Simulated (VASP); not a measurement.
# Ir4Pt (Fd-3m) in VASP: notebook

Ir4Pt is run at these levels: PBE; tasks: single point.

Everything below comes from runs of VASP 6.6.1. Logs are shortened: lines on timing, memory, paths and dates and some standing lists are left out, and cuts for length are marked.

**1. The cell of the first run**

It takes space group Fd-3m (No. 227, cubic). The conventional cell has a = 9.069 Å, b = 9.069 Å, c = 9.069 Å, α = 90.00°, β = 90.00°, γ = 90.00°. Ir (site symmetry 3m) has 1 Pt at 2.37 Å and 3 Ir at 2.54 Å within 3.1 Å. Pt (site symmetry -43m) has 4 Ir at 2.37 Å within 3.1 Å.

The cell was generated, and may not be a known phase.

**2. Single point, PBE**

INCAR reads:

```
ALGO = Normal
EDIFF = 1E-6
ENCUT = 500
GGA = PE
GGA_COMPAT = False
ISIF = 2
ISMEAR = 0
LASPH = True
LCHARG = True
LELF = True
LREAL = False
LVHAR = True
LWAVE = False
NBANDS = 57
NELM = 120
PREC = Accurate
SIGMA = 0.2
```

KPOINTS reads:

```
k-points
0
Gamma
  3 3 3
```

POSCAR reads:

```
Ir4Pt
1.0
    0.0000000000      4.5347426433      4.5347426433
    4.5347426433      0.0000000000      4.5347426433
    4.5347426433      4.5347426433      0.0000000000
Ir Pt
8 2
Direct
    0.4010549172      0.4010549172      0.4010549172
    0.4010549172      0.4010549172      0.7968352484
    0.4010549172      0.7968352484      0.4010549172
    0.8489450828      0.8489450828      0.4531647516
    0.8489450828      0.8489450828      0.8489450828
    0.7968352484      0.4010549172      0.4010549172
    0.8489450828      0.4531647516      0.8489450828
    0.4531647516      0.8489450828      0.8489450828
    0.0000000000      0.0000000000      0.0000000000
    0.2500000000      0.2500000000      0.2500000000
```

Potentials or basis: VASP PAW PBE potentials, release 64 (Ir, Pt).

Started as:

```sh
> cat potpaw_PBE.64/Ir/POTCAR potpaw_PBE.64/Pt/POTCAR > POTCAR
> mpirun -np 1 vasp_std > vasp.out
```

OUTCAR:

```text
EDIFF = 1E-6
   ENCUT = 500
   GGA = PE
   ISIF = 2
   ISMEAR = 0
   LASPH = True
   LREAL = False
   NELM = 120
   PREC = Accurate

 ion  position               nearest neighbor table
   1  0.401  0.401  0.401-  10 2.37   3 2.54   6 2.54   2 2.54   7 3.24   8 3.24   4 3.24   8 3.24
                             4 3.24   7 3.24
   2  0.401  0.401  0.797-  10 2.37   3 2.54   6 2.54   1 2.54   8 3.24   7 3.24   5 3.24   8 3.24
                             5 3.24   7 3.24
   3  0.401  0.797  0.401-  10 2.37   2 2.54   6 2.54   1 2.54   8 3.24   4 3.24   5 3.24   8 3.24
                             4 3.24   5 3.24
   4  0.849  0.849  0.453-   9 2.37   7 2.54   8 2.54   5 2.54   3 3.24   1 3.24   6 3.24   3 3.24
                             1 3.24   6 3.24
   5  0.849  0.849  0.849-   9 2.37   7 2.54   8 2.54   4 2.54   3 3.24   6 3.24   2 3.24   3 3.24
                             2 3.24   6 3.24
   6  0.797  0.401  0.401-  10 2.37   2 2.54   3 2.54   1 2.54   7 3.24   4 3.24   5 3.24   7 3.24
                             4 3.24   5 3.24
   7  0.849  0.453  0.849-   9 2.37   5 2.54   8 2.54   4 2.54   2 3.24   1 3.24   2 3.24   6 3.24
                             1 3.24   6 3.24
   8  0.453  0.849  0.849-   9 2.37   5 2.54   7 2.54   4 2.54   2 3.24   3 3.24   1 3.24   2 3.24
                             1 3.24   3 3.24
   9  0.000  0.000  0.000-   4 2.37   5 2.37   7 2.37   8 2.37
  10  0.250  0.250  0.250-   1 2.37   2 2.37   3 2.37   6 2.37

  LATTYP: Found a face centered cubic cell.
 ALAT       =     9.0694852866

  Lattice vectors:

 A1 = (   0.0000000000,   4.5347426433,   4.5347426433)
 A2 = (   4.5347426433,   0.0000000000,   4.5347426433)
 A3 = (   4.5347426433,   4.5347426433,   0.0000000000)

Analysis of symmetry for initial positions (statically):
=====================================================================
 Subroutine PRICEL returns:
 Original cell was already a primitive cell.

 Routine SETGRP: Setting up the symmetry group for a
 face centered cubic supercell.

 Subroutine GETGRP returns: Found 48 space group operations
 (whereof 24 operations were pure point group operations)
 out of a pool of 48 trial point group operations.

The static configuration has the point symmetry T_d .
 The point group associated with its full space group is O_h .

Analysis of symmetry for dynamics (positions and initial velocities):
=====================================================================
 Subroutine PRICEL returns:
 Original cell was already a primitive cell.

 Routine SETGRP: Setting up the symmetry group for a
[... 112 lines left out ...]
   PSTRESS=    0.0 pullay stress
   NELECT =      92.0000    total number of electrons
   NUPDOWN=      -1.0000    fix difference up-down
   EMIN   =  10.00;   EMAX   =-10.00  energy-range for DOS
   EFERMI =   0.00;   METHOD = LEGACY
   ISMEAR =     0;   SIGMA  =   0.20  broadening in eV -4-tet -1-fermi 0-gaus
   EFERMI_NEDOS =   21; number of points for ismear=-14 and -15
   IALGO  =     38    algorithm
   IMIX   =      4    mixing-type and parameters
     AMIX     =   0.40;   BMIX     =  1.00
     AMIX_MAG =   1.60;   BMIX_MAG =  1.00
  volume/ion in A,a.u.               =      18.65       125.86
  Fermi-wavevector in a.u.,A,eV,Ry     =   1.293525  2.444408 22.765359  1.673207
  Thomas-Fermi vector in A             =   2.425165
   LORBIT       =      0    0 simple, 1 ext, 2 COOP (PROOUT), +10 PAW based schemes
   GGA     = PE    functional components
   LHFCALC =     F    Hartree Fock is set to
   AEXX    =    0.0000 exact exchange contribution
   IVDW    =     0    specifies the selected vdW correction
   LEPSILON=     F    determine dielectric tensor
   LRPA    =     F    only Hartree local field effects (RPA)
 non-spin polarized calculation
 Gauss-broadening in eV      SIGMA  =   0.20
  energy-cutoff  :      500.00
  volume of cell :      186.50
 maximum number of plane-waves:      4766
   NGX = 23   NGY = 23   NGZ = 23

 number of electron      92.0000005 magnetization

 Free energy of the ion-electron system (eV)
  ---------------------------------------------------
  ext. energy  EPLUGINS =         0.00000000
  ---------------------------------------------------
  free energy    TOTEN  =       -71.27845394 eV

  energy without entropy =      -70.97372423  energy(sigma->0) =      -71.12608908

 E-fermi :   6.9208     XC(G=0): -12.1481

 val. band max:        6.9135622883   @ k =  -0.3333   0.3333   0.0000
 cond. band min:       6.9567645777   @ k =  -0.3333   0.3333   0.0000
 fundamental gap:      0.0432022894
 Fermi energy:         6.9207749361

 k-point     1 :       0.0000    0.0000    0.0000
  band No.  band energies     occupation
      1      -2.2000      2.00000
      2      -0.9600      2.00000
      3       0.8282      2.00000
      4       1.0501      2.00000
      5       1.0501      2.00000
      6       1.0501      2.00000
[... 229 lines left out ...]
     56       9.3359      0.00000
     57       9.5273      0.00000

------------------------ aborting loop because EDIFF is reached ----------------------------------------

  FORCE on cell =-STRESS in cart. coord.  units (eV):
  Direction    XX          YY          ZZ          XY          YZ          ZX
  --------------------------------------------------------------------------------------
  -------------------------------------------------------------------------------------
  Total        0.1449492      0.1449492      0.1449492      0.0000000      0.0000000      0.0000000
  in kB        1.2451982      1.2451982      1.2451982      0.0000000      0.0000000      0.0000000
  external PRESSURE =       1.2451982 kB  Pullay stress =       0.0000000 kB

 VOLUME and BASIS-vectors are now :
 -----------------------------------------------------------------------------
  energy-cutoff  :      500.00
  volume of cell :      186.50
      direct lattice vectors                 reciprocal lattice vectors
     0.000000000  4.534742643  4.534742643    -0.110259840  0.110259840  0.110259840
     4.534742643  0.000000000  4.534742643     0.110259840 -0.110259840  0.110259840
     4.534742643  4.534742643  0.000000000     0.110259840  0.110259840 -0.110259840

 POSITION                                       TOTAL-FORCE (eV/Angst)
 -----------------------------------------------------------------------------------
      3.63736      3.63736      3.63736        -0.017194     -0.017194     -0.017194
      5.43212      5.43212      3.63736         0.017194      0.017194     -0.017194
      5.43212      3.63736      5.43212         0.017194     -0.017194      0.017194
      5.90473      5.90473      7.69949        -0.017194     -0.017194      0.017194
      7.69949      7.69949      7.69949         0.017194      0.017194      0.017194
      3.63736      5.43212      5.43212        -0.017194      0.017194      0.017194
      5.90473      7.69949      5.90473        -0.017194      0.017194     -0.017194
      7.69949      5.90473      5.90473         0.017194     -0.017194     -0.017194
      0.00000      0.00000      0.00000        -0.000000     -0.000000     -0.000000
      2.26737      2.26737      2.26737        -0.000000     -0.000000     -0.000000
 -----------------------------------------------------------------------------------
    total drift:                               -0.000000     -0.000000      0.000000

  FREE ENERGIE OF THE ION-ELECTRON SYSTEM (eV)
  ---------------------------------------------------
  free  energy   TOTEN  =       -71.2784539386 eV

  energy  without entropy=      -70.9737242274  energy(sigma->0) =      -71.12608908
```

OSZICAR:

```text
N       E                     dE             d eps       ncg     rms          rms(c)
DAV:   1     0.933096778209E+03    0.93310E+03   -0.39996E+04   456   0.152E+03
DAV:   2     0.241109482444E+01   -0.93069E+03   -0.89191E+03   457   0.458E+02
DAV:   3    -0.713728584677E+02   -0.73784E+02   -0.65520E+02   663   0.118E+02
DAV:   4    -0.757878905501E+02   -0.44150E+01   -0.41911E+01   592   0.299E+01
DAV:   5    -0.759515667115E+02   -0.16368E+00   -0.16274E+00   568   0.504E+00    0.352E+01
DAV:   6    -0.718711272187E+02    0.40804E+01   -0.11031E+01   599   0.186E+01    0.171E+01
DAV:   7    -0.716906588774E+02    0.18047E+00   -0.46191E+00   727   0.164E+01    0.707E+00
DAV:   8    -0.713060786470E+02    0.38458E+00   -0.14856E+00   703   0.931E+00    0.381E+00
DAV:   9    -0.712786810507E+02    0.27398E-01   -0.14720E-01   510   0.221E+00    0.884E-01
DAV:  10    -0.712783274837E+02    0.35357E-03   -0.96429E-03   607   0.442E-01    0.129E-01
DAV:  11    -0.712784479598E+02   -0.12048E-03   -0.54927E-04   543   0.122E-01    0.379E-02
DAV:  12    -0.712784573382E+02   -0.93784E-05   -0.94518E-05   558   0.546E-02    0.167E-02
DAV:  13    -0.712784541049E+02    0.32333E-05   -0.72432E-06   527   0.159E-02    0.522E-03
DAV:  14    -0.712784539386E+02    0.16632E-06   -0.59182E-07   277   0.569E-03
   1 F= -.71278454E+02 E0= -.71126089E+02  d E =-.304730E+00
```

stdout:

```text
POSCAR found type information on POSCAR IrPt
 POSCAR found :  2 types and      10 ions
 scaLAPACK will be used
 LDA part: xc-table for (Slater+PW92), standard interpolation
 POSCAR, INCAR and KPOINTS ok, starting setup
 FFT: planning ... GRIDC
 FFT: planning ... GRID_SOFT
 FFT: planning ... GRID
 WAVECAR not read
 entering main loop
```

Run time: 83 s. Hardware: 1 thread of Intel Xeon (Emerald Rapids), shared host; peak memory 0.33 GiB.

What came out:

| Quantity | Value |
| --- | --- |
| Free energy | -71.2785 eV |
| Pressure | 0.1 GPa |
| Largest force | 0.030 eV/Å |
| Band gap on the k mesh | zero (bands 46 and 47 overlap by 0.31 eV) |

Forces in eV/Å, atoms in the order of the input:
```
Ir  -0.017 -0.017 -0.017
Ir   0.017  0.017 -0.017
Ir   0.017 -0.017  0.017
Ir  -0.017 -0.017  0.017
Ir   0.017  0.017  0.017
Ir  -0.017  0.017  0.017
Ir  -0.017  0.017 -0.017
Ir   0.017 -0.017 -0.017
Pt   0.000  0.000  0.000
Pt   0.000  0.000  0.000
```

Levels at points of the mesh, in eV from the Fermi level:
| k point | band 42 | band 43 | band 44 | band 45 | band 46 | band 47 | band 48 | band 49 | band 50 | band 51 |
| --- | --- | --- | --- | --- | --- | --- | --- | --- | --- | --- |
| (0.00, 0.00, 0.00) | -0.39 | -0.31 | -0.31 | -0.31 | -0.16 | -0.16 | 0.26 | 0.26 | 0.26 | 0.50 |

Caveat: the k points lie up to 0.40 Å⁻¹ apart; spin-orbit coupling is left out, which moves the levels of the heavy elements.

**3. Single point, PBE**

This run uses another cell than the first one, of 26.66 Å³/atom.

INCAR reads:

```
SYSTEM = Ir4Pt
PREC = Accurate ; ENCUT = 500
EDIFF = 1E-6 ; ISMEAR = 0
SIGMA = 0.2 ; LREAL = .False.
LASPH = .True. ; NELM = 120
ALGO = Normal ; ISIF = 2
LWAVE = .False. ; LCHARG = .True.
GGA = PE ; LELF = .True.
LVHAR = .True. ; NBANDS = 57
GGA_COMPAT = .False.
```

KPOINTS reads:

```
Automatic mesh
0
Gamma
  3 3 3
  0 0 0
```

POSCAR reads:

```
Ir4Pt
1.0
    0.0000000000      5.1083362904      5.1083362904
    5.1083362904      0.0000000000      5.1083362904
    5.1083362904      5.1083362904      0.0000000000
Ir Pt
8 2
Direct
    0.1250000000      0.1250000000      0.1250000000
    0.1250000000      0.1250000000      0.6250000000
    0.1250000000      0.6250000000      0.1250000000
    0.6250000000      0.1250000000      0.1250000000
    0.6250000000      0.6250000000      0.6250000000
    0.6250000000      0.6250000000      0.1250000000
    0.6250000000      0.1250000000      0.6250000000
    0.1250000000      0.6250000000      0.6250000000
    0.2500000000      0.2500000000      0.2500000000
    0.0000000000      0.0000000000      0.0000000000
```

Potentials or basis: VASP PAW PBE potentials, release 64 (Ir, Pt).

Started as:

```sh
> cat potpaw_PBE.64/Ir/POTCAR potpaw_PBE.64/Pt/POTCAR > POTCAR
> mpirun -np 1 vasp_std > vasp.out
```

Wall time 2.9 min (1 thread of Intel Xeon 8481C, shared host); peak memory 0.39 GiB.

The run converged. Its results:

```yaml
Free_energy: -48.3418 eV
Pressure: -0.4 GPa
Band_gap_on_the_k_mesh: zero (bands 46 and 47 overlap by 0.39 eV)
```

Levels at points of the mesh, in eV from the Fermi level:
```
           k point  band 44  band 45  band 46  band 47  band 48  band 49
(0.00, 0.00, 0.00)     0.18     0.28     0.28     0.28     0.95     0.95
```

Caveat: spin-orbit coupling is left out, which moves the levels of the heavy elements.

The gap in the log of VASP goes by the Fermi energy; the results here count the filled bands.